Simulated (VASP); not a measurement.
# MoS2 in VASP: further runs, part 3 of 3

VASP 6.6.1. Earlier steps stand in the parts before.

## Step 5: Single point, PBE

Contents of INCAR:

```
SYSTEM = MoS2
PREC = Accurate
ENCUT = 400
EDIFF = 1E-6
ISMEAR = -1
SIGMA = 0.05
LREAL = .False.
LASPH = .True.
NELM = 120
ALGO = Normal
ISIF = 2
LWAVE = .False.
LCHARG = .False.
LDIPOL = .True.
IDIPOL = 3
DIPOL = 0.5 0.5 0.522
GGA = PE
NBANDS = 35
GGA_COMPAT = .False.
NELMDL = -8
```

Contents of KPOINTS:

```
Automatic mesh
0
Gamma
  10 10 1
  0 0 0
```

Contents of POSCAR:

```
MoS2
1.0
    3.1630007135      0.0000000000      0.0000000000
   -1.5815003568      2.7392389701      0.0000000000
    0.0000000000      0.0000000000     24.1268233650
S Mo
4 2
Direct
    0.3333333333      0.6666666667      0.3108573345
    0.3333333333      0.6666666667      0.4353450600
    0.0000000000      0.0000000000      0.6058321878
    0.0000000000      0.0000000000      0.7359751697
    0.6666666667      0.3333333333      0.3731138871
    0.3333333333      0.6666666667      0.6709063047
```

Potentials or basis: VASP PAW PBE potentials, release 64 (S, Mo_sv).

Run with:

```console
$ cat potpaw_PBE.64/S/POTCAR potpaw_PBE.64/Mo_sv/POTCAR > POTCAR
$ mpirun -np 1 vasp_std > vasp.out
```

OUTCAR:

```text
SYSTEM = MoS2
   PREC = Accurate
   ENCUT = 400
   EDIFF = 1E-6
   ISMEAR = -1
   LREAL = .False.
   LASPH = .True.
   NELM = 120
   ISIF = 2
   GGA = PE
   NELMDL = -8

 ion  position               nearest neighbor table
   1  0.333  0.667  0.311-   5 2.36   5 2.36   5 2.36
   2  0.333  0.667  0.435-   5 2.36   5 2.36   5 2.36
   3  0.000  0.000  0.606-   6 2.41   6 2.41   6 2.41
   4  0.000  0.000  0.736-   6 2.41   6 2.41   6 2.41
   5  0.667  0.333  0.373-   2 2.36   2 2.36   2 2.36   1 2.36   1 2.36   1 2.36
   6  0.333  0.667  0.671-   4 2.41   4 2.41   4 2.41   3 2.41   3 2.41   3 2.41

  LATTYP: Found a hexagonal cell.
 ALAT       =     3.1630007135
 C/A-ratio  =     7.6278273546

  Lattice vectors:

 A1 = (   3.1630007135,   0.0000000000,   0.0000000000)
 A2 = (  -1.5815003568,   2.7392389701,   0.0000000000)
 A3 = (   0.0000000000,   0.0000000000,  24.1268233650)

Analysis of symmetry for initial positions (statically):
=====================================================================
 Subroutine PRICEL returns:
 Original cell was already a primitive cell.

 Routine SETGRP: Setting up the symmetry group for a
 hexagonal supercell.

 Subroutine GETGRP returns: Found  6 space group operations
 (whereof  6 operations were pure point group operations)
 out of a pool of 24 trial point group operations.

The static configuration has the point symmetry C_3v.

Analysis of symmetry for dynamics (positions and initial velocities):
=====================================================================
 Subroutine PRICEL returns:
 Original cell was already a primitive cell.

 Routine SETGRP: Setting up the symmetry group for a
 hexagonal supercell.

 Subroutine GETGRP returns: Found  6 space group operations
 (whereof  6 operations were pure point group operations)
 out of a pool of 24 trial point group operations.

The dynamic configuration has the point symmetry C_3v.

 Subroutine INISYM returns: Found  6 space group operations
 (whereof  6 operations are pure point group operations),
 and found     1 'primitive' translations

----------------------------------------------------------------------------------------

                                     Primitive cell

  volume of cell :     209.0400

  direct lattice vectors                    reciprocal lattice vectors
     3.163000713  0.000000000  0.000000000     0.316155477  0.182532450  0.000000000
    -1.581500357  2.739238970  0.000000000     0.000000000  0.365064900  0.000000000
     0.000000000  0.000000000 24.126823365     0.000000000  0.000000000  0.041447645

  length of vectors
     3.163000713  3.163000714 24.126823365     0.365064900  0.365064900  0.041447645

  position of ions in fractional coordinates (direct lattice)
     0.333333333  0.666666667  0.310857334
     0.333333333  0.666666667  0.435345060
     0.000000000  0.000000000  0.605832188
     0.000000000  0.000000000  0.735975170
     0.666666667  0.333333333  0.373113887
     0.333333333  0.666666667  0.670906305

  ion indices of the primitive-cell ions
   primitive index   ion index
[... 43 lines left out ...]
  0.300000  0.100000  0.000000     12.000000
  0.400000  0.100000  0.000000     12.000000
  0.200000  0.200000  0.000000      6.000000
  0.300000  0.200000  0.000000     12.000000
  0.400000  0.200000  0.000000      6.000000
  0.300000  0.300000  0.000000      6.000000
   k-points           NKPTS =     14   k-points in BZ     NKDIM =     14   number of bands    NBANDS=     35
   number of dos      NEDOS =    301   number of ions     NIONS =      6
   total plane-waves  NPLWV =  92160
   dimension x,y,z NGX =    24 NGY =   24 NGZ =  160
   dimension x,y,z NGXF=    48 NGYF=   48 NGZF=  320
   ions per type =               4   2
   NGX,Y,Z   is equivalent  to a cutoff of  12.61, 12.61, 11.02 a.u.
   NGXF,Y,Z  is equivalent  to a cutoff of  25.23, 25.23, 22.05 a.u.
 SYSTEM =  MoS2
   PREC   = accura    normal or accurate (medium, high low for compatibility)
   ISTART =      0    job   : 0-new  1-cont  2-samecut
   ICHARG =      2    charge: 1-file 2-atom 10-const
   ISPIN  =      1    spin polarized calculation?
   LNONCOLLINEAR =      F non collinear calculations
   LSORBIT =      F    spin-orbit coupling
   LASPH  =      T    aspherical Exc in radial PAW
   ENCUT  =  400.0 eV  29.40 Ry    5.42 a.u.   5.16  5.16 39.34*2*pi/ulx,y,z
   NELM   =    120;   NELMIN=  2; NELMDL= -8     # of ELM steps
   EDIFF  = 0.1E-05   stopping-criterion for ELM
   LREAL  =      F    real-space projection
   EDIFFG = 0.1E-04   stopping-criterion for IOM
   NSW    =      0    number of steps for IOM
   IBRION =     -1    ionic relax: 0-MD 1-quasi-New 2-CG
   NFREE  =      0    steps in history (QN), initial steepest desc. (CG)
   ISIF   =      2    stress and relaxation
   ISYM   =      2    0-nonsym 1-usesym 2-fastsym
   POTIM  = 0.5000    time-step for ionic-motion
   TEBEG  =    0.0;   TEEND  =   0.0 temperature during run
   PSTRESS=    0.0 pullay stress
   NELECT =      52.0000    total number of electrons
   NUPDOWN=      -1.0000    fix difference up-down
   EMIN   =  10.00;   EMAX   =-10.00  energy-range for DOS
   EFERMI =   0.00;   METHOD = LEGACY
   ISMEAR =    -1;   SIGMA  =   0.05  broadening in eV -4-tet -1-fermi 0-gaus
   EFERMI_NEDOS =   21; number of points for ismear=-14 and -15
   IALGO  =     38    algorithm
   IMIX   =      4    mixing-type and parameters
     AMIX     =   0.40;   BMIX     =  1.00
     AMIX_MAG =   1.60;   BMIX_MAG =  1.00
  volume/ion in A,a.u.               =      34.84       235.11
  Fermi-wavevector in a.u.,A,eV,Ry     =   1.029594  1.945651 14.423054  1.060065
  Thomas-Fermi vector in A             =   2.163650
   LORBIT       =      0    0 simple, 1 ext, 2 COOP (PROOUT), +10 PAW based schemes
   GGA     = PE    functional components
   LHFCALC =     F    Hartree Fock is set to
   AEXX    =    0.0000 exact exchange contribution
   IVDW    =     0    specifies the selected vdW correction
   LEPSILON=     F    determine dielectric tensor
   LRPA    =     F    only Hartree local field effects (RPA)
 non-spin polarized calculation
  energy-cutoff  :      400.00
  volume of cell :      209.04
 maximum number of plane-waves:      3821
 NGX is ok and might be reduce to    24

 dipolmoment           0.000000      0.000000      0.000125 electrons x Angstroem

 number of electron      51.9999996 magnetization

 dipolmoment           0.000000      0.000000     -0.000007 electrons x Angstroem

 Free energy of the ion-electron system (eV)
  ---------------------------------------------------
  ext. energy  EPLUGINS =         0.00000000
  ---------------------------------------------------
  free energy    TOTEN  =       -43.60419551 eV

  energy without entropy =      -43.60419546  energy(sigma->0) =      -43.60419549

 E-fermi :   1.5311     XC(G=0):  -6.0530

 val. band max:        0.8336699906   @ k =   0.0000   0.0000   0.0000
 cond. band min:       2.2984836912   @ k =   0.3000   0.3000   0.0000
 fundamental gap:      1.4648137006
 Fermi energy:         1.5311292122

 k-point     1 :       0.0000    0.0000    0.0000
  band No.  band energies     occupation
      1     -60.2324      2.00000
      2     -60.2075      2.00000
      3     -34.4095      2.00000
      4     -34.3627      2.00000
      5     -34.1970      2.00000
      6     -34.1970      2.00000
[... 521 lines left out ...]
     34       5.6890      0.00000
     35       7.7979      0.00000

------------------------ aborting loop because EDIFF is reached ----------------------------------------

 vacuum level on the upper side and lower side of the slab       (xc-potential included)        -0.132        -0.142

  FORCE on cell =-STRESS in cart. coord.  units (eV):
  Direction    XX          YY          ZZ          XY          YZ          ZX
  --------------------------------------------------------------------------------------
  -------------------------------------------------------------------------------------
  Total        2.5166517      2.5166517      3.8842009     -0.0000000      0.0000000     -0.0000000
  in kB       19.2887613     19.2887613     29.7702795     -0.0000000      0.0000000     -0.0000000
  external PRESSURE =      22.7826007 kB  Pullay stress =       0.0000000 kB

 VOLUME and BASIS-vectors are now :
 -----------------------------------------------------------------------------
  energy-cutoff  :      400.00
  volume of cell :      209.04
      direct lattice vectors                 reciprocal lattice vectors
     3.163000713  0.000000000  0.000000000     0.316155477  0.182532450  0.000000000
    -1.581500357  2.739238970  0.000000000     0.000000000  0.365064900  0.000000000
     0.000000000  0.000000000 24.126823365     0.000000000  0.000000000  0.041447645

 POSITION                                       TOTAL-FORCE (eV/Angst)
 -----------------------------------------------------------------------------------
     -0.00000      1.82616      7.50000        -0.000000     -0.000000     -1.372768
     -0.00000      1.82616     10.50349        -0.000000      0.000000      1.380480
      0.00000      0.00000     14.61681        -0.000000     -0.000000      0.012335
      0.00000      0.00000     17.75674        -0.000000     -0.000000     -0.008595
      1.58150      0.91308      9.00205        -0.000000     -0.000000     -0.012280
     -0.00000      1.82616     16.18684         0.000000      0.000000      0.000828
 -----------------------------------------------------------------------------------
    total drift:                                0.000000     -0.000000      0.000150

  FREE ENERGIE OF THE ION-ELECTRON SYSTEM (eV)
  ---------------------------------------------------
  free  energy   TOTEN  =       -43.6041955078 eV

  energy  without entropy=      -43.6041954649  energy(sigma->0) =      -43.60419549

 vacuum level on the upper side and lower side of the slab         6.417         6.408
```

Run time: 3.7 min. Hardware: 1 thread of Intel Xeon 8481C, shared host; peak memory 0.3 GiB.

Results:

```
Free energy            : -43.6042 eV
Largest force          : 1.380 eV/Å
Band gap on the k mesh : 1.46 eV (least direct gap 1.78 eV)
```

Forces in eV/Å, atoms in the order of the input:
```
S    0.000  0.000 -1.373
S    0.000  0.000  1.380
S    0.000  0.000  0.012
S    0.000  0.000 -0.009
Mo   0.000  0.000 -0.012
Mo   0.000  0.000  0.001
```

## Step 6: Single point, PBE

Contents of INCAR:

```
PREC = Accurate
ENCUT = 400
EDIFF = 1E-6
ISMEAR = -1
SIGMA = 0.05
LREAL = F
LASPH = T
NELM = 120
ALGO = Normal
ISIF = 2
LWAVE = F
LCHARG = T
LDIPOL = T
IDIPOL = 3
DIPOL = 0.5 0.5 0.522
GGA = PE
LELF = T
LVHAR = T
LVACPOTAV = T
NBANDS = 35
GGA_COMPAT = F
NELMDL = -8
```

Contents of KPOINTS:

```
regular mesh
0
Gamma
  10 10 1
```

Contents of POSCAR:

```
MoS2
1.0
    3.1630007135      0.0000000000      0.0000000000
   -1.5815003568      2.7392389701      0.0000000000
    0.0000000000      0.0000000000     24.1268233650
S Mo
4 2
Direct
    0.3333333333      0.6666666667      0.3108573345
    0.3333333333      0.6666666667      0.4353450600
    0.0000000000      0.0000000000      0.6055827065
    0.0000000000      0.0000000000      0.7357675690
    0.6666666667      0.3333333333      0.3731138871
    0.3333333333      0.6666666667      0.6706776635
```

Potentials or basis: VASP PAW PBE potentials, release 64 (S, Mo_sv).

Run with:

```console
$ cat potpaw_PBE.64/S/POTCAR potpaw_PBE.64/Mo_sv/POTCAR > POTCAR
$ mpirun -np 1 vasp_std > vasp.out
```

OUTCAR:

```text
PREC = Accurate
   ENCUT = 400
   EDIFF = 1E-6
   ISMEAR = -1
   LREAL = F
   LASPH = T
   NELM = 120
   ISIF = 2
   GGA = PE
   NELMDL = -8

 ion  position               nearest neighbor table
   1  0.333  0.667  0.311-   5 2.36   5 2.36   5 2.36
   2  0.333  0.667  0.435-   5 2.36   5 2.36   5 2.36
   3  0.000  0.000  0.606-   6 2.41   6 2.41   6 2.41
   4  0.000  0.000  0.736-   6 2.41   6 2.41   6 2.41
   5  0.667  0.333  0.373-   2 2.36   2 2.36   2 2.36   1 2.36   1 2.36   1 2.36
   6  0.333  0.667  0.671-   4 2.41   4 2.41   4 2.41   3 2.41   3 2.41   3 2.41

  LATTYP: Found a hexagonal cell.
 ALAT       =     3.1630007135
 C/A-ratio  =     7.6278273546

  Lattice vectors:

 A1 = (   3.1630007135,   0.0000000000,   0.0000000000)
 A2 = (  -1.5815003568,   2.7392389701,   0.0000000000)
 A3 = (   0.0000000000,   0.0000000000,  24.1268233650)

Analysis of symmetry for initial positions (statically):
=====================================================================
[... 176 lines left out ...]
 cond. band min:       2.2984227594   @ k =   0.3000   0.3000   0.0000
 fundamental gap:      1.4643068606
 Fermi energy:         1.5313142065

 k-point     1 :       0.0000    0.0000    0.0000
  band No.  band energies     occupation
      1     -60.2325      2.00000
      2     -60.2075      2.00000
      3     -34.4096      2.00000
      4     -34.3626      2.00000
      5     -34.1970      2.00000
      6     -34.1970      2.00000
[... 521 lines left out ...]
     34       5.6889      0.00000
     35       7.7971      0.00000

------------------------ aborting loop because EDIFF is reached ----------------------------------------

  FORCE on cell =-STRESS in cart. coord.  units (eV):
  Direction    XX          YY          ZZ          XY          YZ          ZX
  --------------------------------------------------------------------------------------
  -------------------------------------------------------------------------------------
  Total        2.5069267      2.5069267      3.8553109     -0.0000000      0.0000000      0.0000000
  in kB       19.2142247     19.2142247     29.5488535     -0.0000000      0.0000000      0.0000000
  external PRESSURE =      22.6591010 kB  Pullay stress =       0.0000000 kB

 VOLUME and BASIS-vectors are now :
 -----------------------------------------------------------------------------
  energy-cutoff  :      400.00
  volume of cell :      209.04
      direct lattice vectors                 reciprocal lattice vectors
     3.163000713  0.000000000  0.000000000     0.316155477  0.182532450  0.000000000
    -1.581500357  2.739238970  0.000000000     0.000000000  0.365064900  0.000000000
     0.000000000  0.000000000 24.126823365     0.000000000  0.000000000  0.041447645

 POSITION                                       TOTAL-FORCE (eV/Angst)
 -----------------------------------------------------------------------------------
     -0.00000      1.82616      7.50000         0.000000      0.000000     -1.372763
     -0.00000      1.82616     10.50349         0.000000      0.000000      1.380373
      0.00000      0.00000     14.61079        -0.000000      0.000000      0.021781
      0.00000      0.00000     17.75173        -0.000000      0.000000     -0.018001
      1.58150      0.91308      9.00205         0.000000      0.000000     -0.012291
     -0.00000      1.82616     16.18132        -0.000000     -0.000000      0.000902
 -----------------------------------------------------------------------------------
    total drift:                                0.000000     -0.000000      0.000107

  FREE ENERGIE OF THE ION-ELECTRON SYSTEM (eV)
  ---------------------------------------------------
  free  energy   TOTEN  =       -43.6041541205 eV

  energy  without entropy=      -43.6041540773  energy(sigma->0) =      -43.60415410

 vacuum level on the upper side and lower side of the slab         6.531         6.532
```

stdout:

```text
POSCAR found type information on POSCAR S Mo
 POSCAR found :  2 types and       6 ions
 scaLAPACK will be used
 LDA part: xc-table for (Slater+PW92), standard interpolation
 POSCAR, INCAR and KPOINTS ok, starting setup
 FFT: planning ... GRIDC
 FFT: planning ... GRID_SOFT
 FFT: planning ... GRID
 WAVECAR not read
 entering main loop
 -----------------------------------------------------------------------------
|                                                                             |
|           W    W    AA    RRRRR   N    N  II  N    N   GGGG   !!!           |
|           W    W   A  A   R    R  NN   N  II  NN   N  G    G  !!!           |
|           W    W  A    A  R    R  N N  N  II  N N  N  G       !!!           |
|           W WW W  AAAAAA  RRRRR   N  N N  II  N  N N  G  GGG   !            |
|           WW  WW  A    A  R   R   N   NN  II  N   NN  G    G                |
|           W    W  A    A  R    R  N    N  II  N    N   GGGG   !!!           |
|                                                                             |
|     Did not find any points to average over, which means that no vacuum     |
|     field-free region was found. Please increase the size of  your cell     |
|     in the dimension of the dipole correction to obtain accurate            |
|     workfunction values.                                                    |
|                                                                             |
 -----------------------------------------------------------------------------
```

Run time: 1.8 min. Hardware: 1 thread of Intel Xeon 8481C, shared host; peak memory 0.3 GiB.

Results:

```yaml
Free_energy: -43.6042 eV
Largest_force: 1.380 eV/Å
Band_gap_on_the_k_mesh: 1.46 eV (least direct gap 1.78 eV)
```

Forces on the atoms (eV/Å):
```
S    0.000  0.000 -1.373
S    0.000  0.000  1.380
S    0.000  0.000  0.022
S    0.000  0.000 -0.018
Mo   0.000  0.000 -0.012
Mo   0.000  0.000  0.001
```

## Step 7: Summary

```tsv
cell	gap on the mesh (eV)	largest force (eV/Å)
as given, atomic positions A	1.48	1.38
as given, atomic positions B	1.46	1.38
as given, atomic positions C	1.48	1.38
as given, atomic positions D	1.46	1.38
as given, atomic positions E	1.46	1.38
```

Alike in all rows: task single point; level PBE; potentials or basis VASP PAW PBE potentials, release 64 (S, Mo_sv); no spin polarisation; k mesh 10 × 10 × 1; cutoff (eV) 400; smearing fermi-dirac 0.05 eV.

Total energies depend on the potentials used, so only differences within one code and one set of settings carry meaning.
